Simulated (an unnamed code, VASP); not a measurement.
## Two plane-wave programs on PbSe

```xyz
2
Lattice="4.2806 -0.1602 0.8384 0.0998 4.3753 0.3120 1.5471 1.9047 3.6670" Properties=species:S:1:pos:R:3 pbc="T T T"
Pb    1.7988    1.8134    1.0112
Se    5.6105    5.8364    5.0105
```

Change from the starting cell: the structure that the rattled cell fell into.

Alike in both runs: functional PBE; k mesh 4 × 4 × 4; occupations gaussian, width 0.1 eV; no spin polarisation.

The unnamed code relaxed the structure, and its values are those at the end. VASP's run is a single point on that final structure, the one shown.

|  | VASP | unnamed code |
| --- | --- | --- |
| version | VASP 6.6.1 | unnamed code |
| potentials or method | VASP PAW PBE potentials, release 64 (Pb_d, Se) | scalar-relativistic, plane waves, PAW |
| plane-wave cutoff (eV) | 520 | 420 |
| valence electrons in the cell | 20 | 30 |

|  | VASP | unnamed code | unnamed code less VASP |
| --- | --- | --- | --- |
| gap on the k mesh at the Fermi level (eV) | 0.81 | 0.80 | -0.005 |
| least direct gap on the mesh (eV) | 0.82 | 0.82 | -0.004 |
| pressure (GPa) | 0.1 | 0.1 | +0.01 |
| rms of the force components (eV/Å) | 0.004 | 0.003 | -0.0008 |

With one functional, cell and mesh, what is left measures potentials, basis and numerics. VASP's potentials hold 20 valence electrons a cell and the unnamed code's 30, so a difference there can come from the potentials and not from the codes.

The k mesh is coarse, so the values compare programs but aren't converged. Spin-orbit coupling is off throughout.

Cost of the runs:

|  | unnamed code | VASP |
| --- | --- | --- |
| wall time | 55 s | not given |
| run on | 1 thread | 1 core |
| processor | Arm Neoverse V2 | Intel Xeon Platinum 8259CL (Skylake/Cascade Lake) |
| launch command | `dft run input.yaml --threads 1 --pin off --max-ram 2048MiB --backend cpu --events-out ev --progress --plain --runs-dir out` | `mpirun -np 1 vasp_std > vasp.out` |

Each run was timed once on a host shared with other jobs, which can slow it. The unnamed code's time covers its whole relaxation, of 12 steps. The unnamed code was a development build. These times show the scale of the cost.
